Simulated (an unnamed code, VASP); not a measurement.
**K2CBr6 in VASP and in the unnamed code**

INCAR

```
SYSTEM = K2CBr6
PREC = Accurate
ENCUT = 600
EDIFF = 1E-6
ISMEAR = -1
SIGMA = 0.1
LREAL = .False.
LASPH = .True.
NELM = 120
ALGO = Normal
ISIF = 2
LWAVE = .False.
LCHARG = .False.
GGA = PE
NBANDS = 42
GGA_COMPAT = .False.
```

Contents of KPOINTS:

```
regular mesh
0
Gamma
  3 3 3
  0 0 0
```

Contents of POSCAR:

```
K2CBr6
1.0
    0.0000000000      5.0307060000      5.0307060000
    5.0307060000      0.0000000000      5.0307060000
    5.0307060000      5.0307060000      0.0000000000
C K Br
1 2 6
Direct
    0.0000000000      0.0000000000      0.0000000000
    0.2500000000      0.2500000000      0.2500000000
    0.7500000000      0.7500000000      0.7500000000
    0.7600000000      0.2400000000      0.2400000000
    0.2400000000      0.7600000000      0.2400000000
    0.2400000000      0.7600000000      0.7600000000
    0.7600000000      0.2400000000      0.7600000000
    0.2400000000      0.2400000000      0.7600000000
    0.7600000000      0.7600000000      0.2400000000
```

Input for the unnamed code:

```yaml
crystal:
  lattice:
    - [0.0, 5.030706, 5.030706]
    - [5.030706, 0.0, 5.030706]
    - [5.030706, 5.030706, 0.0]
  atoms:
    - { symbol: C, position: [0.0, 0.0, 0.0] }
    - { symbol: K, position: [0.25, 0.25, 0.25] }
    - { symbol: K, position: [0.75, 0.75, 0.75] }
    - { symbol: Br, position: [0.76, 0.24, 0.24] }
    - { symbol: Br, position: [0.24, 0.76, 0.24] }
    - { symbol: Br, position: [0.24, 0.76, 0.76] }
    - { symbol: Br, position: [0.76, 0.24, 0.76] }
    - { symbol: Br, position: [0.24, 0.24, 0.76] }
    - { symbol: Br, position: [0.76, 0.76, 0.24] }
  symmetry: { tolerance: 0.0003 }
kpoints:
  mp_grid: { grid: [3, 3, 3], shift: [0, 0, 0] }
magnetization:
  spin_polarized: false
scf:
  occupations: { method: fermi_dirac }
hamiltonian:
  pseudopotentials: { kind: paw }
  xc: pbe
basis:
  ecutwfc: 420
  ecutrho_ratio: 9
output:
  forces: true
  stress: true
  eigenvalues: true
```

Alike in both runs: task single point; functional PBE; k mesh 3 × 3 × 3; no spin polarisation.

```csv
,VASP,unnamed code
version,VASP 6.6.1,unnamed code
potentials or method,"VASP PAW PBE potentials, release 64 (C, K_sv, Br)",PAW plane waves
plane-wave cutoff (eV),600,420
occupations,"fermi-dirac, width 0.1 eV",fermi-dirac
valence electrons in the cell,64,64
```

VASP gave:

```
gap on the k mesh at the Fermi level (eV) : none
pressure (GPa)                            : -0.4
rms of the force components (eV/Å)        : 0.165
```

Estimate the unnamed code's values.

gap on the k mesh at the Fermi level (eV): none; pressure (GPa): -0.4; rms of the force components (eV/Å): 0.166.

Atom by atom the forces differ by 0.001 eV/Å (rms over components). A gap of «none» marks a metal or a gap that the smearing closes.

The k mesh is coarse, so the values compare programs but aren't converged.

How long it took:

- unnamed code: 4.5 s of wall time on 1 thread of an Arm Neoverse V1, started by `dft run input.yaml --threads 1 --pin off --max-ram 2560MiB --backend cpu --events-out ev --progress --plain --runs-dir out`.

Each run was timed once on a host shared with other jobs, which can slow it. A run may also have computed things that aren't shown. The unnamed code was a development build. These times show the scale of the cost.
